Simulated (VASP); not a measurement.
**Cd: single point with PBE**

Cd:

```
Cd
1.0
     2.99357    0.00000    0.00000
     0.00000    2.99357    0.00000
     0.00000    0.00000    2.99357
Cd
1
Cartesian
  0.0000 0.0000 0.0000
```

This isn't the form of Cd at room conditions, which is hcp.

* Program: VASP 6.6.1
* Task: single point
* Functional: PBE
* Potentials or basis: VASP PAW PBE potentials, release 64 (Cd)
* Cutoff: 520 eV
* k mesh: 14 × 14 × 14
* Occupations: fermi-dirac, width 0.05 eV
* Spin: non-collinear spin, zero start, spin-orbit coupling
* Starting moments: [[0.0, 0.0, 0.0]] μB

| Item | Value |
| --- | --- |
| Pressure | 0.2 GPa |
| Net moment | 0.00 μB per cell |
| Valence electrons inside the program's atomic spheres | Cd 10.30 |

Moments on the atoms (μB; x, y, z):
```
Cd  0.00 0.00 0.00
```

Wall time 49 s on 1 thread of Intel(R) Xeon(R) Platinum 8488C (Sapphire Rapids), on a shared host, peak memory 0.26 GiB.
